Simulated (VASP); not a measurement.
Write the native input for VASP 6.6.1 that does the following.

| Quantity | Value |
| --- | --- |
| Task | single point |
| Functional | PBE |
| Dispersion | D3(BJ) |
| Potentials or basis | VASP PAW PBE potentials, release 64 (Ge_d, Se) |
| Cutoff | 410 eV |
| k mesh | 7 × 6 × 1 |
| Occupations | gaussian, width 0.05 eV |
| Spin | no spin polarisation |
| Dipole correction | yes |
| Further INCAR settings | ALGO = Normal; EDIFF = 1e-06; NBANDS = 50; NELMDL = -8 |

The structure of GeSe lies in POSCAR:

```
GeSe
1.0
    3.9628573026      0.0000000000      0.0000000000
    0.0000000000      4.2334888203      0.0000000000
    0.0000000000      0.0000000000     22.7020382474
Ge Se
4 4
Direct
    0.7500000000      0.5989648969      0.2021365096
    0.2500000000      0.0989648969      0.3088757175
    1.5833333333      1.2656315636      0.4559031124
    1.0833333333      0.7656315636      0.5626423203
    0.2500000000      0.0174857355      0.1982200872
    0.7500000000      0.5174857355      0.3127921399
    1.0833333333      0.6841524021      0.4519866900
    1.5833333333      1.1841524021      0.5665587428
```

This cell differs from its parent crystal: layers slid over each other.

One way to write it, as run:

INCAR

```
PREC     = Accurate       # precision mode
ENCUT    = 410            # plane-wave cutoff, eV
EDIFF    = 1E-6           # SCF threshold, eV
ISMEAR   = 0              # smearing method
SIGMA    = 0.05           # smearing width, eV
LREAL    = F              # projectors in reciprocal space
LASPH    = T              # aspherical terms in the spheres
NELM     = 120            # most SCF steps
ALGO     = Normal         # electronic algorithm
ISIF     = 2              # what is computed and relaxed
LWAVE    = F              # write WAVECAR
LCHARG   = F              # write CHGCAR
LDIPOL   = T            
IDIPOL   = 3            
DIPOL    = 0.5 0.5 0.382
GGA      = PE             # functional
IVDW     = 12             # dispersion correction
NBANDS   = 50             # bands
GGA_COMPAT= F            
NELMDL   = -8
```

KPOINTS

```
Automatic mesh
0
Gamma
  7 6 1
```

Potentials or basis: VASP PAW PBE potentials, release 64 (Ge_d, Se).

The run is started by

```bash
$ cat potpaw_PBE.64/Ge_d/POTCAR potpaw_PBE.64/Se/POTCAR > POTCAR
$ mpirun -np 1 vasp_std > vasp.out
```

Results of the run:

```
Largest force              : 0.190 eV/Å
Band gap on the k mesh     : 1.14 eV (least direct gap 1.45 eV)
Dispersion energy per atom : -0.288 eV
```

Caveat: the cell differs from its parent crystal (layers slid over each other).

Wall time 7.4 min on 1 thread of Oxide Virtual Turin-like Processor, with other jobs on the host, peak memory 0.43 GiB.
